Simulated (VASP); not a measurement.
# In3Se in VASP: further runs, part 2 of 2

VASP 6.6.1. Earlier steps stand in the parts before.

### Step 4. Single point, PBEsol

This run uses another cell than the first one, of 27.48 Å³/atom, 0.992 times its volume.

INCAR reads:

```
SYSTEM = In3Se
PREC     = Accurate       ! precision mode
ENCUT    = 520            ! plane-wave cutoff, eV
EDIFF    = 1E-6           ! SCF threshold, eV
ISMEAR   = 0              ! smearing method
SIGMA    = 0.1            ! smearing width, eV
LREAL    = .FALSE.        ! projectors in reciprocal space
LASPH    = .TRUE.         ! aspherical terms in the spheres
NELM     = 60             ! most SCF steps
ALGO     = Normal         ! electronic algorithm
ISIF     = 2              ! what is computed and relaxed
LWAVE    = .FALSE.        ! write WAVECAR
LCHARG   = .FALSE.        ! write CHGCAR
GGA      = PS             ! functional
NBANDS   = 30             ! bands
```

KPOINTS reads:

```
regular mesh
0
G
  6 6 6
  0 0 0
```

POSCAR reads:

```
In3Se
1.0
    4.7937309883     -0.0010392344      0.0035528640
   -0.0010392344      4.8027233654     -0.0167690621
    0.0035528640     -0.0167690621      4.7742928897
In Se
3 1
Direct
   -0.0016971394      0.5059387232      0.4904018631
    0.4916757581     -0.0037270354      0.4923255439
    0.4998088013      0.4980509728     -0.0035194149
   -0.0060098120     -0.0035348163     -0.0103759147
```

Potentials or basis: VASP PAW PBE potentials, release 64 (In_d, Se).

The run is started by

```console
$ cat potpaw_PBE.64/In_d/POTCAR potpaw_PBE.64/Se/POTCAR > POTCAR
$ mpirun -np 1 vasp_std > vasp.out
```

OUTCAR:

```text
SYSTEM = In3Se
   PREC = Accurate
   ENCUT = 520
   EDIFF = 1E-6
   ISMEAR = 0
   LREAL = .FALSE.
   LASPH = .TRUE.
   NELM = 60
   ISIF = 2
   GGA = PS

 ion  position               nearest neighbor table
   1  0.998  0.506  0.490-   2 3.34   4 3.34   3 3.36   3 3.37   4 3.37   2 3.38   3 3.40   2 3.40
                             4 3.41   3 3.41   2 3.45
   2  0.492  0.996  0.492-   1 3.34   3 3.35   4 3.36   1 3.38   4 3.38   4 3.39   3 3.39   3 3.39
                             4 3.40   1 3.40   3 3.41   1 3.45
   3  0.500  0.498  0.996-   2 3.35   1 3.36   1 3.37   4 3.37   4 3.38   2 3.39   2 3.39   1 3.40
                             2 3.41   4 3.41   1 3.41
   4  0.994  0.996  0.990-   1 3.34   2 3.36   3 3.37   1 3.37   3 3.38   2 3.38   2 3.39   2 3.40
                             3 3.41   1 3.41

  LATTYP: Found a triclinic cell.
 ALAT       =     4.7937324175
 B/A-ratio  =     1.4124018315
 C/A-ratio  =     1.7337329872
 COS(alpha) =     0.0002678135
 COS(beta)  =     0.5756845948
 COS(gamma) =     0.7090617031

  Lattice vectors:

 A1 = (  -4.7937309883,   0.0010392344,  -0.0035528640)
 A2 = (  -4.7972838523,   0.0178082965,  -4.7778457537)
 A3 = (  -4.7891388899,  -4.8184531931,   4.7875090878)

Analysis of symmetry for initial positions (statically):
=====================================================================
[... 175 lines left out ...]

 E-fermi :   5.9544     XC(G=0):  -9.9381

 val. band max:        5.8028115857   @ k =   0.5000   0.0000  -0.0000
 cond. band min:       5.9557231388   @ k =   0.5000   0.0000   0.1667
 fundamental gap:      0.1529115531
 Fermi energy:         5.9543780540

 k-point     1 :       0.0000    0.0000    0.0000
  band No.  band energies     occupation
      1      -8.8195      2.00000
      2      -8.8152      2.00000
      3      -8.8116      2.00000
      4      -8.8071      2.00000
      5      -8.6924      2.00000
      6      -8.6853      2.00000
[... 781 lines left out ...]
     29      10.6779      0.00000
     30      11.4298      0.00000

 [... further k-points ...]
[... 5 lines left out ...]
  --------------------------------------------------------------------------------------
  -------------------------------------------------------------------------------------
  Total       -1.8634037     -1.8614633     -1.8741655      0.0100882      0.0161537     -0.0048471
  in kB      -27.1614422    -27.1331581    -27.3183092      0.1470480      0.2354606     -0.0706528
  external PRESSURE =     -27.2043032 kB  Pullay stress =       0.0000000 kB

 VOLUME and BASIS-vectors are now :
 -----------------------------------------------------------------------------
  energy-cutoff  :      520.00
  volume of cell :      109.92
      direct lattice vectors                 reciprocal lattice vectors
     4.793730988 -0.001039234  0.003552864     0.208605906  0.000044598 -0.000155081
    -0.001039234  4.802723365 -0.016769062     0.000044598  0.208217762  0.000731304
     0.003552864 -0.016769062  4.774292890    -0.000155081  0.000731304  0.209457785

 POSITION                                       TOTAL-FORCE (eV/Angst)
 -----------------------------------------------------------------------------------
      4.78681      2.42062      2.33638        -0.020509     -0.038130      0.027537
      2.35768      4.77606      2.33555         0.019032      0.063289      0.025002
      2.39897      2.37477      4.75091         0.006858     -0.026976     -0.043902
      4.76740      4.76812      4.71158        -0.005381      0.001817     -0.008637
 -----------------------------------------------------------------------------------
    total drift:                                0.000028      0.001065     -0.000346

  FREE ENERGIE OF THE ION-ELECTRON SYSTEM (eV)
  ---------------------------------------------------
  free  energy   TOTEN  =       -13.1710086573 eV

  energy  without entropy=      -13.1625594000  energy(sigma->0) =      -13.16678403
```

stdout:

```text
POSCAR found type information on POSCAR InSe
 POSCAR found :  2 types and       4 ions
 scaLAPACK will be used
 -----------------------------------------------------------------------------
|                                                                             |
|                                                                             |
|     You enforced a specific xc type in the INCAR file but a different       |
|     I HOPE YOU KNOW WHAT YOU ARE DOING!                                     |
|                                                                             |
 -----------------------------------------------------------------------------

 LDA part: xc-table for (Slater+PW92), standard interpolation
 POSCAR, INCAR and KPOINTS ok, starting setup
 FFT: planning ... GRIDC
 FFT: planning ... GRID_SOFT
 FFT: planning ... GRID
 WAVECAR not read
 entering main loop
```

It took 5.6 min on 1 thread of Intel Xeon Platinum 8488C (Sapphire Rapids), shared host; peak memory 0.41 GiB.

What came out:

```yaml
Free_energy: -13.1710 eV
Pressure: -2.7 GPa
Largest_force: 0.071 eV/Å
```

Forces on the atoms (eV/Å):
```
In  -0.021 -0.038  0.028
In   0.019  0.063  0.025
In   0.007 -0.027 -0.044
Se  -0.005  0.002 -0.009
```

Caveat: the PAW data sets were made with another functional, which shifts forces and pressure a little; spin-orbit coupling is left out, which moves the levels of the heavy elements.

### Step 5. Single point, PBEsol

INCAR reads:

```
SYSTEM = In3Se
PREC = Accurate ; ENCUT = 520
EDIFF = 1E-7 ; ISMEAR = 0
SIGMA = 0.1 ; LREAL = .False.
LASPH = .True. ; NELM = 60
ALGO = Normal ; ISIF = 2
LWAVE = .False. ; LCHARG = .False.
GGA = PS ; NBANDS = 30
```

KPOINTS reads:

```
regular mesh
0
Gamma
  14 14 14
  0 0 0
```

POSCAR reads:

```
In3Se
1.0
    4.8037580000      0.0000000000      0.0000000000
    0.0000000000      4.8037580000      0.0000000000
    0.0000000000      0.0000000000      4.8037580000
In Se
3 1
Direct
    0.0000000000      0.5000000000      0.5000000000
    0.5000000000      0.0000000000      0.5000000000
    0.5000000000      0.5000000000      0.0000000000
    0.0000000000      0.0000000000      0.0000000000
```

The run is started by

```console
$ cat potpaw_PBE.64/In_d/POTCAR potpaw_PBE.64/Se/POTCAR > POTCAR
$ mpirun -np 1 vasp_std > vasp.out
```

Run time: 4.7 min. Hardware: 1 thread of Intel Xeon Platinum 8488C (Sapphire Rapids), shared host; peak memory 0.43 GiB.

The run converged. Its results:

| Item | Value |
| --- | --- |
| Free energy | -13.1544 eV |
| Pressure | -3.0 GPa |

Levels at points of the mesh, in eV from the Fermi level:
| k point | band 19 | band 20 | band 21 | band 22 | band 23 | band 24 | band 25 | band 26 |
| --- | --- | --- | --- | --- | --- | --- | --- | --- |
| (0.00, 0.00, 0.00) | -3.24 | -3.24 | -2.23 | -2.23 | 1.14 | 1.14 | 1.14 | 4.18 |
| (0.50, 0.00, 0.00) | -2.42 | -2.42 | -1.68 | -1.02 | -0.09 | -0.09 | 1.38 | 3.70 |
| (0.50, 0.50, 0.00) | -5.68 | -1.93 | -0.86 | -0.69 | -0.69 | 1.39 | 1.78 | 1.78 |
| (0.50, 0.50, 0.50) | -4.34 | -4.15 | -4.15 | -4.15 | -3.17 | 3.01 | 3.01 | 3.01 |

Caveat: the PAW data sets were made with another functional, which shifts forces and pressure a little; spin-orbit coupling is left out, which moves the levels of the heavy elements.

### Step 6. Summary

```tsv
cell	k mesh	gap on the mesh (eV)	pressure (GPa)
a = 4.804 Å, 4 atoms	12 × 12 × 12	none	-3.0
a = 4.794, b = 4.803, c = 4.774 Å, angles 90.4, 89.9, 90.0°, 4 atoms	6 × 6 × 6	none	-2.7
a = 4.804 Å, 4 atoms	14 × 14 × 14	none	-3.0
```

Alike in all rows: task single point; level PBEsol; potentials or basis VASP PAW PBE potentials, release 64 (In_d, Se); no spin polarisation; cutoff (eV) 520; smearing gaussian 0.1 eV.

Caveats: the PAW data sets were made with another functional, which shifts forces and pressure a little; spin-orbit coupling is left out, which moves the levels of the heavy elements.

Total energies depend on the potentials used, so only differences within one code and one set of settings carry meaning.
